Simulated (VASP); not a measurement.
Mg3Cd2Te3: relaxation of cell and atoms with PBE

Crystal: Mg3Cd2Te3.

```
Mg Cd Te
1.0
     4.64920    0.00000    0.00000
     0.00000    4.65372    0.00000
     0.00000    0.00000    9.08116
Mg Cd Te
3 2 3
Cartesian
  2.3246 0.0000 0.0000
  0.0000 2.3269 4.5406
  0.0000 2.3269 0.0000
  0.0000 0.0000 2.1921
  0.0000 0.0000 6.8890
  2.3246 2.3269 2.2394
  2.3246 2.3269 6.8417
  2.3246 0.0000 4.5406
```

The cell was generated, and may not be a known phase.

```yaml
Program: VASP 6.6.1
Task: relaxation of cell and atoms
Functional: PBE
Potentials_or_basis: VASP PAW PBE potentials, release 64 (Mg, Cd, Te)
Cutoff: 600 eV
k_mesh: 4 × 4 × 2
Occupations: gaussian, width 0.2 eV
Spin: no spin polarisation
Dipole_correction: no
Further_INCAR_settings: ALGO = Fast; EDIFF = 1e-06; IBRION = 2; EDIFFG = -0.08; NSW = 36; ISIF = 3
```

| Item | Value |
| --- | --- |
| Relaxed volume | 25.97 Å³/atom |
| Relaxed cell | a = 4.172 Å, b = 5.149 Å, c = 9.670 Å, α = 90.00°, β = 90.00°, γ = 90.00° |
| Space group after relaxing (to 0.1 Å) | Pmmm (No. 47) |
| Energy gained by relaxing | 133.1 meV/atom |
| Ionic steps | 12 |
| Pressure after relaxing | 0.2 GPa |
| Largest force after relaxing | 0.061 eV/Å |
| Band gap on the k mesh | zero (bands 24 and 25 overlap by 1.74 eV) |

Forces in eV/Å, atoms in the order of the input:
```
Mg   0.000  0.000  0.000
Mg   0.000  0.000  0.000
Mg   0.000  0.000  0.000
Cd   0.000  0.000  0.061
Cd   0.000  0.000 -0.061
Te   0.000  0.000 -0.059
Te   0.000  0.000  0.059
Te   0.000  0.000  0.000
```

Stress tensor (GPa, compression positive):
```
0.22 0.00 0.00
0.00 0.10 0.00
0.00 0.00 0.14
```

Step by step:
```
step  energy change (eV)  largest force (eV/Å)  pressure (GPa)  volume (Å³)
   1              0.0000                1.3405            1.92       196.48
   2             -0.2740                1.1308           -0.18       204.92
   3             -0.4663                0.9777           -2.29       217.46
   4             -0.7170                0.8047           -1.66       213.99
   5             -0.9448                0.6017            1.61       202.99
   6             -0.9894                0.1818            0.12       207.06
   7             -0.9948                0.2088            0.43       206.16
   8             -1.0253                0.1960            0.26       207.48
   9             -1.0483                0.1708           -0.04       209.90
  10             -1.0566                0.1355           -0.08       209.66
  11             -1.0621                0.0953           -0.16       209.27
  12             -1.0649                0.0613            0.16       207.72
```

Final structure:
```
Mg Cd Te
1.0
     4.17206    0.00000    0.00000
     0.00000    5.14857    0.00000
     0.00000    0.00000    9.67045
Mg Cd Te
3 2 3
Direct
  0.50000 0.00000 0.00000
  0.00000 0.50000 0.50000
  0.00000 0.50000 0.00000
  0.00000 0.00000 0.24125
  0.00000 0.00000 0.75875
  0.50000 0.50000 0.20483
  0.50000 0.50000 0.79517
  0.50000 0.00000 0.50000
```

Levels at points of the mesh, in eV from the Fermi level:
| k point | band 21 | band 22 | band 23 | band 24 | band 25 | band 26 | band 27 | band 28 |
| --- | --- | --- | --- | --- | --- | --- | --- | --- |
| (0.00, 0.00, 0.00) | -2.32 | -1.79 | -1.07 | -0.76 | 0.00 | 0.49 | 1.91 | 2.24 |
| (0.50, 0.00, 0.00) | -1.66 | -1.18 | -0.95 | -0.60 | -0.23 | 0.25 | 0.69 | 1.33 |
| (0.00, 0.50, 0.00) | -1.35 | -1.26 | -0.98 | 0.84 | 0.87 | 1.75 | 1.91 | 2.71 |
| (0.50, 0.50, 0.00) | -2.83 | -2.01 | -1.94 | -1.51 | -0.90 | 1.09 | 1.82 | 2.15 |
| (0.00, 0.00, 0.50) | -2.15 | -1.87 | -1.35 | -0.88 | 0.31 | 1.43 | 1.66 | 1.94 |
| (0.50, 0.00, 0.50) | -2.12 | -1.44 | -1.19 | -0.68 | 0.27 | 0.52 | 0.54 | 0.63 |
| (0.00, 0.50, 0.50) | -1.24 | -0.99 | 0.44 | 0.51 | 0.94 | 1.58 | 2.00 | 2.28 |
| (0.50, 0.50, 0.50) | -3.55 | -1.70 | -1.48 | -0.88 | -0.48 | -0.19 | 0.19 | 1.76 |

Wall time 11 min on 1 thread of AMD EPYC 9R45 96-Core Processor (Zen 5), with other jobs on the host, peak memory 0.42 GiB.

Caveat: spin-orbit coupling is left out, which moves the levels of the heavy elements; the relaxation stopped at a loose force limit of 0.08 eV/Å, so its end isn't a converged minimum.
